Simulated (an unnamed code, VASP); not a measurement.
## NbC4 in VASP and in the unnamed code

```
CELL_PARAMETERS angstrom
3.55508 0.00000 0.00000
0.00000 3.55508 0.00000
0.00000 0.00000 3.55508
ATOMIC_POSITIONS crystal
Nb 0.00000 0.00000 0.00000
C 0.50000 0.00000 0.00000
C 0.00000 0.50000 0.00000
C 0.00000 0.00000 0.50000
C 0.50000 0.50000 0.50000
```

Alike in both runs: task relaxation of cell and atoms; functional PBE; k mesh 6 × 6 × 6; occupations gaussian, width 0.1 eV; no spin polarisation.

|  | VASP | unnamed code |
| --- | --- | --- |
| version | VASP 6.6.1 | unnamed code |
| potentials or method | VASP PAW PBE potentials, release 64 (Nb_sv, C), cutoff 600 eV | scalar-relativistic, plane waves, PAW |
| valence electrons in the cell | 29 | 29 |

The unnamed code gave:

```
gap on the k mesh at the Fermi level, each at its own relaxed structure (eV) : none
relaxed volume (Å³/atom)                                                     : 14.58
relaxed cell length with the largest relative difference (Å)                 : 4.178
```

Question: Estimate VASP's values.

Answer: gap on the k mesh at the Fermi level, each at its own relaxed structure (eV): none; relaxed volume (Å³/atom): 14.44; relaxed cell length with the largest relative difference (Å): 4.164.

A gap of «none» marks a metal or a gap that the smearing closes.

Noted on VASP's run: the volume moved by over 15 %.

How long it took:

|  | VASP | unnamed code |
| --- | --- | --- |
| wall time | not given | 24 s |
| run on | 1 core | 1 thread |
| processor | Intel Xeon 6975P-C (Granite Rapids) | Arm Neoverse N1 |
| launch command | `mpirun -np 1 vasp_std > vasp.out` | `dft run input.yaml --threads 1 --pin off --max-ram 2560MiB --backend cpu --events-out ev --progress --plain --runs-dir out` |

Each run was timed once on a shared host, so it is rough. The unnamed code's time covers its whole relaxation, of 10 steps. The unnamed code was a development build.
